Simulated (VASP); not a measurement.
# W (Im-3m) in VASP: elastic constants with PBE

Aim: the elastic constants of W with PBE.

Everything below comes from runs of VASP 6.6.1. Logs are shortened: lines on timing, memory, paths and dates and some standing lists are left out, and cuts for length are marked.

### 1 The cell of the first run

It takes space group Im-3m (No. 229, cubic). The conventional cell has a = 3.173 Å, b = 3.173 Å, c = 3.173 Å, α = 90.00°, β = 90.00°, γ = 90.00°. W (site symmetry m-3m) has 14 W at 2.75 to 3.17 Å within 3.6 Å.

### 2 Elastic constants, PBE

The input, INCAR:

```
SYSTEM = W
PREC = Accurate
ENCUT = 600
EDIFF = 1E-8
ISMEAR = -1
SIGMA = 0.15
LREAL = .False.
LASPH = .True.
NELM = 80
ALGO = Normal
ISIF = 3
LWAVE = .False.
LCHARG = .True.
GGA = PE
NBANDS = 13
IBRION = 6
NFREE = 2
POTIM = 0.015
NSW = 1
```

The input, KPOINTS:

```
regular mesh
0
Gamma
  20 20 20
  0 0 0
```

The input, POSCAR:

```
W
1.0
   -1.5867415789      1.5867415789      1.5867415789
    1.5867415789     -1.5867415789      1.5867415789
    1.5867415789      1.5867415789     -1.5867415789
W
1
Direct
    0.0000000000      0.0000000000      0.0000000000
```

Potentials or basis: VASP PAW PBE potentials, release 64 (W_sv).

Started as:

```bash
cat potpaw_PBE.64/W_sv/POTCAR > POTCAR
mpirun -np 1 vasp_std > vasp.out
```

OUTCAR:

```text
SYSTEM = W
   PREC = Accurate
   ENCUT = 600
   EDIFF = 1E-8
   ISMEAR = -1
   LREAL = .False.
   LASPH = .True.
   NELM = 80
   ISIF = 3
   GGA = PE
   IBRION = 6
   NFREE = 2
   POTIM = 0.015
   NSW = 1

 ion  position               nearest neighbor table
   1  0.000  0.000  0.000-

  LATTYP: Found a body centered cubic cell.
 ALAT       =     3.1734831578

  Lattice vectors:

 A1 = (  -1.5867415789,   1.5867415789,   1.5867415789)
 A2 = (   1.5867415789,  -1.5867415789,   1.5867415789)
 A3 = (   1.5867415789,   1.5867415789,  -1.5867415789)

Analysis of symmetry for initial positions (statically):
=====================================================================
 Subroutine PRICEL returns:
 Original cell was already a primitive cell.

 Routine SETGRP: Setting up the symmetry group for a
 body centered cubic supercell.

 Subroutine GETGRP returns: Found 48 space group operations
 (whereof 48 operations were pure point group operations)
 out of a pool of 48 trial point group operations.

The static configuration has the point symmetry O_h .

Analysis of symmetry for dynamics (positions and initial velocities):
=====================================================================
 Subroutine PRICEL returns:
 Original cell was already a primitive cell.

 Routine SETGRP: Setting up the symmetry group for a
 body centered cubic supercell.

 Subroutine GETGRP returns: Found 48 space group operations
 (whereof 48 operations were pure point group operations)
 out of a pool of 48 trial point group operations.

The dynamic configuration has the point symmetry O_h .

 Subroutine INISYM returns: Found 48 space group operations
 (whereof 48 operations are pure point group operations),
 and found     1 'primitive' translations

----------------------------------------------------------------------------------------

                                     Primitive cell

  volume of cell :      15.9801

  direct lattice vectors                    reciprocal lattice vectors
[... 341 lines left out ...]
     12      25.8257      0.00000
     13      25.8257      0.00000
[... 354 lines left out ...]
  band No.  band energies     occupation
      1     -62.7753      2.00000
      2     -27.2941      2.00000
      3     -26.7229      2.00000
      4     -26.4875      2.00000
      5       5.0343      2.00000
      6       8.4966      2.00000
      7       9.2098      2.00000
      8      12.8335      0.00008
      9      14.1720      0.00000
     10      14.4717      0.00000
     11      25.2484      0.00000
     12      26.7136      0.00000
     13      30.9375      0.00000

 [... further k-points ...]

------------------------ aborting loop because EDIFF is reached ----------------------------------------

  FORCE on cell =-STRESS in cart. coord.  units (eV):
  Direction    XX          YY          ZZ          XY          YZ          ZX
  --------------------------------------------------------------------------------------
  -------------------------------------------------------------------------------------
  Total        0.3592353      0.3592353      0.3592353     -0.0000000      0.0000000      0.0000000
  in kB       36.0172866     36.0172866     36.0172866     -0.0000000      0.0000000      0.0000000
  external PRESSURE =      36.0172866 kB  Pullay stress =       0.0000000 kB
[... 16 lines left out ...]
  FREE ENERGIE OF THE ION-ELECTRON SYSTEM (eV)
  ---------------------------------------------------
  free  energy   TOTEN  =       -12.9715429005 eV

  energy  without entropy=      -12.9384760240  energy(sigma->0) =      -12.95500946

 INTERNAL STRAIN TENSORS FROM STRAINED CELLS
 ============================================

 INTERNAL STRAIN TENSOR FOR ION    1 for displacements in x,y,z  (eV/Angst):
          X           Y           Z          XY          YZ          ZX
  --------------------------------------------------------------------------------
  x     0.00000    -0.00000     0.00000    -0.00000    -0.00000     0.00000
  y     0.00000     0.00000    -0.00000    -0.00000     0.00000    -0.00000
  z     0.00000     0.00000     0.00000    -0.00000     0.00000    -0.00000

 INTERNAL STRAIN TENSORS FROM DISPLACED ATOMS
 ============================================

 INTERNAL STRAIN TENSOR FOR ION    1 for displacements in x,y,z  (eV/Angst):
          X           Y           Z          XY          YZ          ZX
  --------------------------------------------------------------------------------
  x     0.00000     0.00000     0.00000     0.00000     0.00000     0.00000
  y     0.00000     0.00000     0.00000     0.00000     0.00000     0.00000
  z     0.00000     0.00000     0.00000     0.00000     0.00000     0.00000

 Eigenvectors and eigenvalues of the dynamical matrix
 ----------------------------------------------------

   1 f  =    0.000000 THz     0.000000 2PiTHz    0.000000 cm-1     0.000000 meV
             X         Y         Z           dx          dy          dz
      0.000000  0.000000  0.000000     0.880471   -0.474100    0.000000

   2 f  =    0.000000 THz     0.000000 2PiTHz    0.000000 cm-1     0.000000 meV
             X         Y         Z           dx          dy          dz
      0.000000  0.000000  0.000000    -0.474100   -0.880471    0.000000

   3 f  =    0.000000 THz     0.000000 2PiTHz    0.000000 cm-1     0.000000 meV
             X         Y         Z           dx          dy          dz
      0.000000  0.000000  0.000000     0.000000    0.000000    1.000000

--------------------------------------------------------------------------------------------------------

 ELASTIC MODULI CONTR FROM IONIC RELAXATION (kBar)
 Direction    XX          YY          ZZ          XY          YZ          ZX
 --------------------------------------------------------------------------------
 XX           0.0000      0.0000      0.0000      0.0000      0.0000      0.0000
 YY           0.0000      0.0000      0.0000      0.0000      0.0000      0.0000
 ZZ           0.0000      0.0000      0.0000      0.0000      0.0000      0.0000
 XY           0.0000      0.0000      0.0000      0.0000      0.0000      0.0000
 YZ           0.0000      0.0000      0.0000      0.0000      0.0000      0.0000
 ZX           0.0000      0.0000      0.0000      0.0000      0.0000      0.0000
 --------------------------------------------------------------------------------

 TOTAL ELASTIC MODULI (kBar)
 Direction    XX          YY          ZZ          XY          YZ          ZX
 --------------------------------------------------------------------------------
 XX        5343.1546   2074.5438   2074.5438     -0.0000      0.0000      0.0000
 YY        2074.5438   5343.1546   2074.5438      0.0000     -0.0000     -0.0000
 ZZ        2074.5438   2074.5438   5343.1546      0.0000     -0.0000      0.0000
 XY          -0.0000      0.0000      0.0000   1512.2444      0.0000      0.0000
 YZ           0.0000     -0.0000     -0.0000      0.0000   1512.2444      0.0000
 ZX           0.0000     -0.0000      0.0000      0.0000      0.0000   1512.2444
 --------------------------------------------------------------------------------
```

OSZICAR:

```text
N       E                     dE             d eps       ncg     rms          rms(c)
DAV:   1     0.902334278364E+02    0.90233E+02   -0.80794E+03  6672   0.135E+03
DAV:   2    -0.118329340128E+02   -0.10207E+03   -0.98157E+02  7431   0.335E+02
DAV:   3    -0.135872236584E+02   -0.17543E+01   -0.17493E+01  7276   0.419E+01
[... 168 lines left out ...]
DAV:   3    -0.129715450293E+02    0.47186E-03   -0.12637E-03  7880   0.541E-01    0.213E-02
DAV:   4    -0.129715395124E+02    0.55169E-05   -0.17396E-04  7252   0.153E-01    0.543E-03
DAV:   5    -0.129715428017E+02   -0.32893E-05   -0.51080E-06  7224   0.256E-02    0.704E-04
DAV:   6    -0.129715429071E+02   -0.10539E-06   -0.14422E-07  7261   0.402E-03    0.345E-04
DAV:   7    -0.129715429005E+02    0.65747E-08   -0.10879E-09  4073   0.414E-04
  15 F= -.12971543E+02 E0= -.12955009E+02  d E =-.330669E-01
```

stdout:

```text
POSCAR found type information on POSCAR W
 POSCAR found :  1 types and       1 ions
 scaLAPACK will be used
 LDA part: xc-table for (Slater+PW92), standard interpolation
 POSCAR, INCAR and KPOINTS ok, starting setup
 FFT: planning ... GRIDC
 FFT: planning ... GRID_SOFT
 FFT: planning ... GRID
 WAVECAR not read
 entering main loop
 Found     1 degrees of freedom:
 Adding 6 more for cell shape distortion
 Finite differences POTIM= 0.01500 DOF=   7
 bond charge predicted
 Finite differences progress:
 bond charge predicted
 Finite differences progress:
 bond charge predicted
 Finite differences progress:
 bond charge predicted
 Finite differences progress:
 bond charge predicted
 Finite differences progress:
 bond charge predicted
 Finite differences progress:
 bond charge predicted
 Finite differences progress:
 bond charge predicted
 Finite differences progress:
 bond charge predicted
 Finite differences progress:
 bond charge predicted
 Finite differences progress:
 bond charge predicted
 Finite differences progress:
 bond charge predicted
 Finite differences progress:
 bond charge predicted
 Finite differences progress:
 bond charge predicted
 Finite differences progress:
```

Wall time 25 min (1 thread of AMD EPYC 9R45 (Zen 5), shared host); peak memory 0.86 GiB.

What came out:

* Elastic constants C11, C12, C44: 538, 211, 151 GPa
* Voigt bulk modulus: 320 GPa

Elastic tensor in Voigt notation (GPa, in the Cartesian axes of the cell as first typed):
```
538 211 211   0   0   0
211 538 211   0   0   0
211 211 538   0   0   0
  0   0   0 151   0   0
  0   0   0   0 151   0
  0   0   0   0   0 151
```

Clamped-ion elastic tensor (GPa):
```
538 211 211   0   0   0
211 538 211   0   0   0
211 211 538   0   0   0
  0   0   0 151   0   0
  0   0   0   0 151   0
  0   0   0   0   0 151
```

On the elastic constants: the cell is under a pressure of 3.6 GPa, the mean of the first three numbers on the first "in kB" line of OUTCAR. That line isn't among those quoted here. VASP's IBRION = 6 tables leave the pressure out of the nine constants of the upper-left block (C11, C12, …, C33). This is a convention, and it matters only for a stressed cell: the moduli and the test of stability need the slopes of stress against strain, which include it. So 3.6 GPa was added to those nine, and the others, such as C44, are unchanged. That makes C11 538 GPa in place of 534, and the Voigt bulk modulus 320 GPa in place of 316. The table in the OUTCAR excerpt is as VASP printed it.

Caveat: the cell is under stress, which shifts elastic constants; spin-orbit coupling is left out, which moves the levels of the heavy elements.
